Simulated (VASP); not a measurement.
# P in VASP: further runs, part 2 of 2

VASP 6.6.1. Earlier steps stand in the parts before.

**3. Single point, PBE+D3(BJ) (layers slid over each other)**

The input, INCAR:

```
SYSTEM = P
  PREC = Accurate
  ENCUT = 520
  EDIFF = 1E-6
  ISMEAR = 0
  SIGMA = 0.05
  LREAL = .False.
  LASPH = .True.
  NELM = 80
  ALGO = Normal
  ISIF = 2
  LWAVE = .False.
  LCHARG = .False.
  LDIPOL = .True.
  IDIPOL = 3
  DIPOL = 0.5 0.5 0.390
  GGA = PE
  IVDW = 12
  NBANDS = 30
```

The input, KPOINTS:

```
Automatic mesh
0
Gamma
  8 6 1
  0 0 0
```

The input, POSCAR:

```
P
1.0
    3.2961869629      0.0000000000      0.0000000000
    0.0000000000      4.4391557027      0.0000000000
    0.0000000000      0.0000000000     21.7461973615
P
8
Direct
    0.5000000000      0.9174951453      0.2069327306
    0.0000000000      0.5825048547      0.2069327306
    0.5000000000      0.0825048547      0.3045635322
    0.0000000000      0.4174951453      0.3045635322
    0.8750000000      0.2075048547      0.4751680723
    1.3750000000      0.5424951453      0.4751680723
    0.8750000000      1.0424951453      0.5727988740
    1.3750000000      0.7075048547      0.5727988740
```

Potentials or basis: VASP PAW PBE potentials, release 64 (P).

The run is started by

```bash
> cat potpaw_PBE.64/P/POTCAR > POTCAR
> mpirun -np 1 vasp_std > vasp.out
```

OUTCAR:

```text
SYSTEM = P
   PREC = Accurate
   ENCUT = 520
   EDIFF = 1E-6
   ISMEAR = 0
   LREAL = .False.
   LASPH = .True.
   NELM = 80
   ISIF = 2
   GGA = PE
   IVDW = 12
 IVDW          = 12

 ion  position               nearest neighbor table
   1  0.500  0.917  0.207-   2 2.22   2 2.22   3 2.25
   2  0.000  0.583  0.207-   1 2.22   1 2.22   4 2.25
   3  0.500  0.083  0.305-   4 2.22   4 2.22   1 2.25
   4  0.000  0.417  0.305-   3 2.22   3 2.22   2 2.25
   5  0.875  0.208  0.475-   6 2.22   6 2.22   7 2.25
   6  0.375  0.542  0.475-   5 2.22   5 2.22   8 2.25
   7  0.875  0.042  0.573-   8 2.22   8 2.22   5 2.25
   8  0.375  0.708  0.573-   7 2.22   7 2.22   6 2.25

  LATTYP: Found a simple orthorhombic cell.
 ALAT       =     3.2961869629
 B/A-ratio  =     1.3467548269
 C/A-ratio  =     6.5973798229

  Lattice vectors:

 A1 = (   3.2961869629,   0.0000000000,   0.0000000000)
 A2 = (   0.0000000000,   4.4391557027,   0.0000000000)
 A3 = (   0.0000000000,   0.0000000000,  21.7461973615)

Analysis of symmetry for initial positions (statically):
=====================================================================
 Subroutine PRICEL returns:
 Original cell was already a primitive cell.

 Routine SETGRP: Setting up the symmetry group for a
 simple orthorhombic supercell.

 Subroutine GETGRP returns: Found  2 space group operations
 (whereof  1 operations were pure point group operations)
 out of a pool of  8 trial point group operations.

The static configuration has the point symmetry C_1 .
 The point group associated with its full space group is S_2 .

Analysis of symmetry for dynamics (positions and initial velocities):
=====================================================================
 Subroutine PRICEL returns:
 Original cell was already a primitive cell.

 Routine SETGRP: Setting up the symmetry group for a
 simple orthorhombic supercell.

[... 148 lines left out ...]
 non-spin polarized calculation
 Gauss-broadening in eV      SIGMA  =   0.05
  energy-cutoff  :      520.00
  volume of cell :      318.20
 maximum number of plane-waves:      8606
 NGX is ok and might be reduce to    28

 dipolmoment           0.000000      0.000000      0.000028 electrons x Angstroem

 number of electron      39.9999998 magnetization

 dipolmoment           0.000000      0.000000     -0.000001 electrons x Angstroem

 Free energy of the ion-electron system (eV)
  ---------------------------------------------------
  ext. energy  EPLUGINS =         0.00000000
  ---------------------------------------------------
  free energy    TOTEN  =       -42.91621981 eV

  energy without entropy =      -42.91621981  energy(sigma->0) =      -42.91621981

 E-fermi :   0.5765     XC(G=0):  -5.3101

 val. band max:        0.3966074420   @ k =   0.0000   0.0000   0.0000
 cond. band min:       0.7563322610   @ k =   0.0000   0.0000   0.0000
 fundamental gap:      0.3597248190
 Fermi energy:         0.5765020281

 k-point     1 :       0.0000    0.0000    0.0000
  band No.  band energies     occupation
      1     -14.8416      2.00000
      2     -14.7990      2.00000
      3     -12.2718      2.00000
      4     -12.1510      2.00000
      5      -8.7006      2.00000
      6      -8.6866      2.00000
[... 781 lines left out ...]
     29       5.8866      0.00000
     30       5.9164      0.00000

 [... further k-points ...]

------------------------ aborting loop because EDIFF is reached ----------------------------------------

 vacuum level on the upper side and lower side of the slab       (xc-potential included)        -0.146        -0.147

 Edisp (eV)   -2.28313

 E8    (eV) :    -0.8941

  FORCE on cell =-STRESS in cart. coord.  units (eV):
  Direction    XX          YY          ZZ          XY          YZ          ZX
  --------------------------------------------------------------------------------------
  -------------------------------------------------------------------------------------
  Total      -0.59236    -0.68139    -1.19535     0.01367     0.02109     0.12323
  in kB      -2.98265    -3.43092    -6.01879     0.06885     0.10618     0.62049
  external pressure =       -4.14 kB  Pullay stress =        0.00 kB

 VOLUME and BASIS-vectors are now :
 -----------------------------------------------------------------------------
  energy-cutoff  :      520.00
  volume of cell :      318.20
      direct lattice vectors                 reciprocal lattice vectors
     3.296186963  0.000000000  0.000000000     0.303380849  0.000000000  0.000000000
     0.000000000  4.439155703  0.000000000     0.000000000  0.225268062  0.000000000
     0.000000000  0.000000000 21.746197361     0.000000000  0.000000000  0.045985051

 POSITION                                       TOTAL-FORCE (eV/Angst)
 -----------------------------------------------------------------------------------
      1.64809      4.07290      4.50000        -0.005541     -0.024954      0.016898
      0.00000      2.58583      4.50000        -0.002888      0.044708      0.071520
      1.64809      0.36625      6.62310        -0.005756     -0.011213      0.036753
      0.00000      1.85333      6.62310        -0.009471     -0.036767      0.081894
      2.88416      0.92115     10.33310         0.009471      0.036767     -0.081894
      1.23607      2.40822     10.33310         0.005756      0.011213     -0.036753
      2.88416      0.18864     12.45620         0.002888     -0.044708     -0.071520
      1.23607      3.14072     12.45620         0.005541      0.024954     -0.016898
 -----------------------------------------------------------------------------------
    total drift:                               -0.000000      0.000000      0.000002

  FREE ENERGIE OF THE ION-ELECTRON SYSTEM (eV)
  ---------------------------------------------------
  free  energy   TOTEN  =       -45.1993511141 eV

  energy  without entropy=      -45.1993511113  energy(sigma->0) =      -45.19935111

 vacuum level on the upper side and lower side of the slab         5.133         5.132
```

Wall time 3.7 min (1 thread of Intel Xeon 8481C, shared host); peak memory 0.46 GiB.

Results:

* Free energy: -45.1994 eV
* Largest force: 0.090 eV/Å
* Band gap on the k mesh: 0.36 eV
* Dispersion energy per atom: -0.285 eV

Forces on the atoms (eV/Å):
```
P   -0.006 -0.025  0.017
P   -0.003  0.045  0.072
P   -0.006 -0.011  0.037
P   -0.009 -0.037  0.082
P    0.009  0.037 -0.082
P    0.006  0.011 -0.037
P    0.003 -0.045 -0.072
P    0.006  0.025 -0.017
```

Caveat: the cell differs from its parent crystal (layers slid over each other).

**4. Single point, PBE+D3(BJ) (layers slid over each other)**

The input, INCAR:

```
SYSTEM = P
ALGO = Normal
DIPOL = 0.5 0.5 0.390
EDIFF = 1E-7
ENCUT = 520
GGA = PE
IDIPOL = 3
ISIF = 2
ISMEAR = 0
IVDW = 12
LASPH = .True.
LCHARG = .False.
LDIPOL = .True.
LREAL = .False.
LWAVE = .False.
NBANDS = 30
NELM = 100
PREC = Accurate
SIGMA = 0.05
```

The input, KPOINTS:

```
k-points
0
Gamma
  8 6 1
  0 0 0
```

The input, POSCAR:

```
P
1.0
    3.2961869629      0.0000000000      0.0000000000
    0.0000000000      4.4391557027      0.0000000000
    0.0000000000      0.0000000000     21.7461973615
P
8
Direct
    0.5000000000      0.9174951453      0.2069327306
    0.0000000000      0.5825048547      0.2069327306
    0.5000000000      0.0825048547      0.3045635322
    0.0000000000      0.4174951453      0.3045635322
    0.8750000000      0.4575048547      0.4751680723
    1.3750000000      0.7924951453      0.4751680723
    0.8750000000      1.2924951453      0.5727988740
    1.3750000000      0.9575048547      0.5727988740
```

The run is started by

```bash
> cat potpaw_PBE.64/P/POTCAR > POTCAR
> mpirun -np 1 vasp_std > vasp.out
```

It took 4 min on 1 thread of Intel Xeon 8481C, shared host; peak memory 0.46 GiB.

Results (log left out):

- Free energy: -45.2057 eV
- Largest force: 0.076 eV/Å
- Band gap on the k mesh: 0.45 eV
- Dispersion energy per atom: -0.285 eV

Forces on the atoms (eV/Å):
```
P    0.002 -0.031  0.026
P    0.004  0.048  0.038
P    0.003 -0.002  0.076
P   -0.001  0.001  0.064
P    0.001 -0.001 -0.064
P   -0.003  0.002 -0.076
P   -0.004 -0.048 -0.038
P   -0.002  0.031 -0.026
```

Levels at points of the mesh, in eV from the valence-band top:
| k point | band 17 | band 18 | band 19 | band 20 | band 21 | band 22 | band 23 | band 24 |
| --- | --- | --- | --- | --- | --- | --- | --- | --- |
| (0.00, 0.00, 0.00) | -1.88 | -1.82 | -0.33 | 0.00 | 0.45 | 1.00 | 1.40 | 1.48 |
| (0.50, 0.00, 0.00) | -2.38 | -2.32 | -2.00 | -1.95 | 1.05 | 1.06 | 1.24 | 1.25 |
| (0.00, 0.50, 0.00) | -1.24 | -1.19 | -1.14 | -1.08 | 1.88 | 1.94 | 1.99 | 2.05 |
| (0.50, 0.50, 0.00) | -1.72 | -1.65 | -1.28 | -1.20 | 2.00 | 2.27 | 2.29 | 2.52 |

Caveat: the cell differs from its parent crystal (layers slid over each other).

**5. Overview**

```tsv
cell	gap on the mesh (eV)	largest force (eV/Å)
as given, atomic positions A	0.48	0.08
as given, atomic positions B	0.36	0.09
as given, atomic positions C	0.45	0.08
```

Alike in all rows: task single point; level PBE+D3(BJ); potentials or basis VASP PAW PBE potentials, release 64 (P); no spin polarisation; k mesh 8 × 6 × 1; cutoff (eV) 520; smearing gaussian 0.05 eV.

Total energies depend on the potentials used, so only differences within one code and one set of settings carry meaning.
